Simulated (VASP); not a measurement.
Wanted: the native input for a VASP 6.6.1 run.

- Task: single point
- Functional: r2SCAN
- Potentials or basis: VASP PAW PBE potentials, release 64 (Au, Co)
- Cutoff: 660 eV
- k mesh: 4 × 5 × 5, shifted
- Occupations: methfessel-paxton, width 0.0268 eV
- Spin: no spin polarisation
- Dipole correction: no
- Further INCAR settings: ALGO = Normal; EDIFF = 1e-06; NBANDS = 37

The system is Co5Au.

```
CELL_PARAMETERS angstrom
4.79006 0.02509 -0.00998
-2.37330 4.09427 -0.00330
-0.00831 -0.00797 3.84121
ATOMIC_POSITIONS crystal
Au 0.99411 0.97333 0.01860
Co 0.48038 0.95493 0.45008
Co 0.39758 0.39926 0.50112
Co 0.96307 0.47991 0.52583
Co 0.32582 0.70186 0.01678
Co 0.66427 0.32408 0.97067
```

One way to write it, as run:

POSCAR

```
Co5Au
1.0
    4.7900570000      0.0250930000     -0.0099780000
   -2.3732980000      4.0942700000     -0.0033010000
   -0.0083130000     -0.0079750000      3.8412100000
Au Co
1 5
Direct
    0.9941100000      0.9733300000      0.0186020000
    0.4803810000      0.9549310000      0.4500800000
    0.3975810000      0.3992610000      0.5011200000
    0.9630680000      0.4799050000      0.5258300000
    0.3258240000      0.7018610000      0.0167770000
    0.6642730000      0.3240750000      0.9706680000
```

INCAR.step1

```
  ALGO = Normal
  EDIFF = 1E-5
  ENCUT = 660
  GGA = PE
  GGA_COMPAT = False
  ISMEAR = 1
  LASPH = True
  LCHARG = False
  LREAL = False
  LWAVE = True
  NBANDS = 37
  NELM = 120
  PREC = Accurate
  SIGMA = 0.0268
```

INCAR.step2

```
  ALGO = Normal
  EDIFF = 1E-6
  ENCUT = 660
  GGA_COMPAT = False
  ISIF = 2
  ISMEAR = 1
  ISTART = 1
  LASPH = True
  LCHARG = False
  LMIXTAU = True
  LREAL = False
  LWAVE = False
  METAGGA = R2SCAN
  NBANDS = 37
  NELM = 120
  PREC = Accurate
  SIGMA = 0.0268
```

KPOINTS

```
Automatic mesh
0
Gamma
  4 5 5
  0.5 0 0
```

Potentials or basis: VASP PAW PBE potentials, release 64 (Au, Co).

Run with:

```sh
$ cat potpaw_PBE.64/Au/POTCAR potpaw_PBE.64/Co/POTCAR > POTCAR
$ cp INCAR.step1 INCAR
$ mpirun -np 1 vasp_std > vasp.out
$ cp INCAR.step2 INCAR
$ mpirun -np 1 vasp_std > vasp.out
```

It gave:

```json
{
 "Pressure": "-5.0 GPa",
 "Largest force": "3.895 eV/Å",
 "Band gap on the k mesh": "zero (bands 28 and 29 overlap by 0.14 eV)"
}
```

Caveat: the stress differs along the axes, from -10 to 4 GPa; the PAW data sets were made with another functional, which shifts forces and pressure a little; spin-orbit coupling is left out, which moves the levels of the heavy elements; the run has no spin polarisation.

Wall time 21 min on 1 thread of Oxide Virtual Turin-like Processor, with other jobs on the host, peak memory 0.31 GiB.
